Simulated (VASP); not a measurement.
# Be18HF in VASP: relaxation of the atoms with PBE+D3(BJ)

Aim: the relaxation of the atoms of Be18HF with PBE+D3(BJ).

Everything below comes from runs of VASP 6.6.1. Logs are shortened: lines on timing, memory, paths and dates and some standing lists are left out, and cuts for length are marked.

### Step 1. The cell of the first run

The cell holds a slab with vacuum, 20 atoms: a = 4.580 Å, b = 6.870 Å, c = 15.588 Å, α = 90.00°, β = 90.00°, γ = 60.00°.

### Step 2. Relaxation of the atoms, PBE+D3(BJ)

File INCAR:

```
SYSTEM = Be18HF
  ALGO = Normal
  EDIFF = 1E-6
  EDIFFG = -0.03
  ENCUT = 520
  GGA = PE
  IBRION = 2
  ISIF = 2
  ISMEAR = 0
  IVDW = 12
  KPAR = 2
  LASPH = .True.
  LCHARG = .False.
  LREAL = Auto
  LWAVE = .False.
  NELM = 100
  NSW = 80
  PREC = Accurate
  SIGMA = 0.15
```

File KPOINTS:

```
k-points
0
Gamma
  5 4 1
  0 0 0
```

File POSCAR:

```
Be18HF
1.0
    4.5800000000      0.0000000000      0.0000000000
    3.4350000000      5.9495950000      0.0000000000
    0.0000000000      0.0000000000     15.5884300000
Be F H
18 1 1
Selective dynamics
Direct
    0.0000000000      0.0000000000      0.0641501400  F F F
    0.5000000000      0.0000000000      0.0641501400  F F F
    0.0000000200      0.3333333100      0.0641501400  F F F
    0.5000000200      0.3333333100      0.0641501400  F F F
    0.0000000400      0.6666666100      0.0641501400  F F F
    0.5000000400      0.6666666100      0.0641501400  F F F
   -0.1666666500      0.2222222000      0.1792492900  T T T
    0.3333333500      0.2222222000      0.1792492900  T T T
   -0.1666666300      0.5555555100      0.1792492900  T T T
    0.3333333700      0.5555555100      0.1792492900  T T T
   -0.1666666100      0.8888888200      0.1792492900  T T T
    0.3333333900      0.8888888200      0.1792492900  T T T
    0.0000000000      0.0000000000      0.2943484400  T T T
    0.5000000000      0.0000000000      0.2943484400  T T T
    0.0000000200      0.3333333100      0.2943484400  T T T
    0.5000000200      0.3333333100      0.2943484400  T T T
    0.0000000400      0.6666666100      0.2943484400  T T T
    0.5000000400      0.6666666100      0.2943484400  T T T
    0.2500000100      0.1666666500      0.3629890900  T T T
    0.3333333700      0.5555555100      0.2744618900  T T T
```

Potentials or basis: VASP PAW PBE potentials, release 64 (Be, F, H).

Started as:

```sh
$ cat potpaw_PBE.64/Be/POTCAR potpaw_PBE.64/F/POTCAR potpaw_PBE.64/H/POTCAR > POTCAR
$ mpirun -np 2 vasp_std > vasp.out
```

OUTCAR:

```text
SYSTEM = Be18HF
   EDIFF = 1E-6
   EDIFFG = -0.03
   ENCUT = 520
   GGA = PE
   IBRION = 2
   ISIF = 2
   ISMEAR = 0
   IVDW = 12
   LASPH = .True.
   LREAL = Auto
   NELM = 100
   NSW = 80
   PREC = Accurate
 IVDW          = 12

 ion  position               nearest neighbor table
   1  0.000  0.000  0.064-   7 2.23  11 2.23  12 2.23   2 2.29   2 2.29   4 2.29   3 2.29   6 2.29
                             5 2.29
   2  0.500  0.000  0.064-   8 2.23  12 2.23  11 2.23   1 2.29   1 2.29   3 2.29   4 2.29   5 2.29
                             6 2.29
   3  0.000  0.333  0.064-   9 2.23   8 2.23   7 2.23   5 2.29   6 2.29   4 2.29   4 2.29   2 2.29
                             1 2.29
   4  0.500  0.333  0.064-  10 2.23   7 2.23   8 2.23   6 2.29   5 2.29   3 2.29   3 2.29   1 2.29
                             2 2.29
   5  0.000  0.667  0.064-   9 2.23  10 2.23  11 2.23   3 2.29   4 2.29   6 2.29   6 2.29   2 2.29
                             1 2.29
   6  0.500  0.667  0.064-  10 2.23   9 2.23  12 2.23   4 2.29   3 2.29   5 2.29   5 2.29   1 2.29
                             2 2.29
   7  0.833  0.222  0.179-   1 2.23  13 2.23   4 2.23  16 2.23  15 2.23   3 2.23   8 2.29   8 2.29
                            10 2.29   9 2.29  11 2.29  12 2.29
   8  0.333  0.222  0.179-   2 2.23  14 2.23   3 2.23  15 2.23   4 2.23  16 2.23   7 2.29   7 2.29
                             9 2.29  10 2.29  12 2.29  11 2.29
   9  0.833  0.556  0.179-   5 2.23  17 2.23  15 2.23   3 2.23   6 2.23  18 2.23  10 2.29  10 2.29
                             8 2.29  12 2.29  11 2.29   7 2.29
  10  0.333  0.556  0.179-  20 1.48  18 2.23   6 2.23   4 2.23  16 2.23   5 2.23  17 2.23   9 2.29
                             9 2.29  11 2.29   7 2.29  12 2.29   8 2.29
  11  0.833  0.889  0.179-   5 2.23  17 2.23  13 2.23   1 2.23  14 2.23   2 2.23  12 2.29  12 2.29
                            10 2.29   9 2.29   7 2.29   8 2.29
  12  0.333  0.889  0.179-   6 2.23  18 2.23  14 2.23   2 2.23   1 2.23  13 2.23  11 2.29  11 2.29
                             9 2.29  10 2.29   8 2.29   7 2.29
  13  0.000  0.000  0.294-   7 2.23  11 2.23  12 2.23  14 2.29  14 2.29  16 2.29  15 2.29  18 2.29
                            17 2.29
  14  0.500  0.000  0.294-  19 1.57   8 2.23  12 2.23  11 2.23  13 2.29  13 2.29  15 2.29  16 2.29
                            17 2.29  18 2.29
  15  0.000  0.333  0.294-  19 1.57   9 2.23   8 2.23   7 2.23  17 2.29  18 2.29  16 2.29  16 2.29
                            14 2.29  13 2.29
  16  0.500  0.333  0.294-  20 1.36  10 2.23   7 2.23   8 2.23  18 2.29  17 2.29  15 2.29  15 2.29
                            13 2.29  14 2.29
  17  0.000  0.667  0.294-  20 1.36   9 2.23  10 2.23  11 2.23  15 2.29  16 2.29  18 2.29  18 2.29
                            14 2.29  13 2.29
  18  0.500  0.667  0.294-  20 1.36  10 2.23   9 2.23  12 2.23  16 2.29  15 2.29  17 2.29  17 2.29
                            13 2.29  14 2.29
  19  0.250  0.167  0.363-  14 1.57  15 1.57
  20  0.333  0.556  0.274-  18 1.36  16 1.36  17 1.36  10 1.48

  LATTYP: Found a simple monoclinic cell.
 ALAT       =     4.5800000000
 B/A-ratio  =     3.4035873362
 C/A-ratio  =     1.3228757576
 COS(beta)  =    -0.1889822219

  Lattice vectors:

[... 166 lines left out ...]
   EDIFF  = 0.1E-05   stopping-criterion for ELM
   LREAL  =      T    real-space projection
   EDIFFG = -.3E-01   stopping-criterion for IOM
   NSW    =     80    number of steps for IOM
   IBRION =      2    ionic relax: 0-MD 1-quasi-New 2-CG
   NFREE  =      1    steps in history (QN), initial steepest desc. (CG)
   ISIF   =      2    stress and relaxation
   ISYM   =      2    0-nonsym 1-usesym 2-fastsym
   POTIM  = 0.5000    time-step for ionic-motion
   TEBEG  =    0.0;   TEEND  =   0.0 temperature during run
   PSTRESS=    0.0 pullay stress
   NELECT =      44.0000    total number of electrons
   NUPDOWN=      -1.0000    fix difference up-down
   EMIN   =  10.00;   EMAX   =-10.00  energy-range for DOS
   EFERMI =   0.00;   METHOD = LEGACY
   ISMEAR =     0;   SIGMA  =   0.15  broadening in eV -4-tet -1-fermi 0-gaus
   EFERMI_NEDOS =   21; number of points for ismear=-14 and -15
   IALGO  =     38    algorithm
   IMIX   =      4    mixing-type and parameters
     AMIX     =   0.40;   BMIX     =  1.00
     AMIX_MAG =   1.60;   BMIX_MAG =  1.00
  volume/ion in A,a.u.               =      21.24       143.32
  Fermi-wavevector in a.u.,A,eV,Ry     =   0.768848  1.452913  8.042780  0.591128
  Thomas-Fermi vector in A             =   1.869710
   LORBIT       =      0    0 simple, 1 ext, 2 COOP (PROOUT), +10 PAW based schemes
   GGA     = PE    functional components
   LHFCALC =     F    Hartree Fock is set to
   AEXX    =    0.0000 exact exchange contribution
   IVDW    =    12    specifies the selected vdW correction
   LEPSILON=     F    determine dielectric tensor
   LRPA    =     F    only Hartree local field effects (RPA)
 conjugate gradient relaxation of ions
 non-spin polarized calculation
 Gauss-broadening in eV      SIGMA  =   0.15
  energy-cutoff  :      520.00
  volume of cell :      424.77
 maximum number of plane-waves:     11487
 NGX is ok and might be reduce to    36

--------------------------------------- Ionic step        1  -------------------------------------------

 number of electron      44.0000004 magnetization

 Free energy of the ion-electron system (eV)
  ---------------------------------------------------
  ext. energy  EPLUGINS =         0.00000000
  ---------------------------------------------------
  free energy    TOTEN  =       -69.25822564 eV

  energy without entropy =      -69.21790401  energy(sigma->0) =      -69.23806482

------------------------ aborting loop because EDIFF is reached ----------------------------------------

 Edisp (eV)   -4.23276

 E8    (eV) :    -1.5258
[... 159 lines left out ...]
  FREE ENERGIE OF THE ION-ELECTRON SYSTEM (eV)
  ---------------------------------------------------
  free  energy   TOTEN  =       -73.9383317413 eV

  energy  without entropy=      -73.9016477570  energy(sigma->0) =      -73.91998975

[... ionic steps 4 to 41 ...]

--------------------------------------- Ionic step       42  -------------------------------------------

 number of electron      44.0000003 magnetization

------------------------ aborting loop because EDIFF is reached ----------------------------------------
[... 111 lines left out ...]
--------------------------------------- Ionic step       44  -------------------------------------------

 number of electron      44.0000003 magnetization

 Free energy of the ion-electron system (eV)
  ---------------------------------------------------
  ext. energy  EPLUGINS =         0.00000000
  ---------------------------------------------------
  free energy    TOTEN  =       -71.16334866 eV

  energy without entropy =      -71.14386654  energy(sigma->0) =      -71.15360760

 E-fermi :  -0.7218     XC(G=0):  -5.0368

 val. band max:       -0.8032917865   @ k =   0.4000   0.0000   0.0000
 cond. band min:      -0.5259875314   @ k =   0.4000   0.5000   0.0000
 fundamental gap:      0.2773042551
 Fermi energy:        -0.7217818321

 k-point     1 :       0.0000    0.0000    0.0000
  band No.  band energies     occupation
      1     -27.2366      2.00000
      2     -10.7251      2.00000
      3      -9.5491      2.00000
      4      -9.0858      2.00000
      5      -9.0652      2.00000
      6      -8.5572      2.00000
[... 436 lines left out ...]
  FREE ENERGIE OF THE ION-ELECTRON SYSTEM (eV)
  ---------------------------------------------------
  free  energy   TOTEN  =       -75.3454417078 eV

  energy  without entropy=      -75.3259595954  energy(sigma->0) =      -75.33570065

 reached required accuracy - stopping structural energy minimisation
```

Run time: 82 min. Hardware: 2 MPI ranks of Intel Xeon Platinum 8259CL at 2.50GHz (Skylake/Cascade Lake), shared host; peak memory 0.63 GiB.

What came out:

```yaml
Free_energy: -75.3454 eV
Energy_gained_by_relaxing: 92.7 meV/atom
Ionic_steps: 44
Band_gap_on_the_k_mesh: zero (bands 22 and 23 overlap by 0.77 eV)
Dispersion_energy_per_atom: -0.209 eV
```

The path:
| step | energy change (eV) | largest force on free atoms (eV/Å) | pressure (GPa) |
| --- | --- | --- | --- |
| 1 | 0.0000 | 2.0083 | -1.87 |
| 3 | -0.4473 | 0.9257 | -2.49 |
| 5 | -0.6566 | 0.7979 | -2.27 |
| 7 | -0.9541 | 1.0512 | -2.35 |
| 9 | -1.2545 | 1.2210 | -2.98 |
| 11 | -1.4062 | 0.9011 | -3.24 |
| 13 | -1.5692 | 0.7125 | -3.12 |
| 15 | -1.6603 | 0.3823 | -3.33 |
| 17 | -1.7070 | 0.2171 | -3.34 |
| 19 | -1.7206 | 0.2202 | -3.37 |
| 21 | -1.7299 | 0.3259 | -3.50 |
| 23 | -1.7459 | 0.3381 | -3.56 |
| 25 | -1.7595 | 0.5336 | -3.66 |
| 27 | -1.7770 | 0.4478 | -3.68 |
| 29 | -1.7868 | 0.4034 | -3.68 |
| 31 | -1.7936 | 0.4213 | -3.66 |
| 33 | -1.8239 | 0.2879 | -3.67 |
| 35 | -1.8341 | 0.1845 | -3.65 |
| 37 | -1.8476 | 0.1170 | -3.56 |
| 39 | -1.8511 | 0.0638 | -3.54 |
| 41 | -1.8528 | 0.0650 | -3.52 |
| 43 | -1.8539 | 0.0389 | -3.50 |
| 44 | -1.8545 | 0.0238 | -3.47 |

Final structure:
```yaml
crystal:
  lattice:
    - [4.58000, 0.00000, 0.00000]
    - [3.43500, 5.94960, 0.00000]
    - [0.00000, 0.00000, 15.58843]
  atoms:
    - { symbol: Be, position: [0.00000, 0.00000, 0.06415] }
    - { symbol: Be, position: [0.50000, 0.00000, 0.06415] }
    - { symbol: Be, position: [0.00000, 0.33333, 0.06415] }
    - { symbol: Be, position: [0.50000, 0.33333, 0.06415] }
    - { symbol: Be, position: [0.00000, 0.66667, 0.06415] }
    - { symbol: Be, position: [0.50000, 0.66667, 0.06415] }
    - { symbol: Be, position: [0.83319, 0.22200, 0.18192] }
    - { symbol: Be, position: [0.33228, 0.22215, 0.17802] }
    - { symbol: Be, position: [0.83952, 0.55026, 0.18280] }
    - { symbol: Be, position: [0.32883, 0.55392, 0.17841] }
    - { symbol: Be, position: [0.83093, 0.89021, 0.17985] }
    - { symbol: Be, position: [0.32881, 0.89222, 0.18095] }
    - { symbol: Be, position: [0.00385, 0.99256, 0.28814] }
    - { symbol: Be, position: [0.51206, 0.98089, 0.29970] }
    - { symbol: Be, position: [0.98779, 0.33381, 0.29691] }
    - { symbol: Be, position: [0.51248, 0.33983, 0.29940] }
    - { symbol: Be, position: [0.98844, 0.67959, 0.29416] }
    - { symbol: Be, position: [0.50029, 0.67032, 0.29924] }
    - { symbol: F, position: [0.33318, 0.22148, 0.36249] }
    - { symbol: H, position: [0.31552, 0.57626, 0.35022] }
```

Caveat: there is no dipole correction, which matters where the two faces differ.

The gap in the log of VASP goes by the Fermi energy; the results here count the filled bands.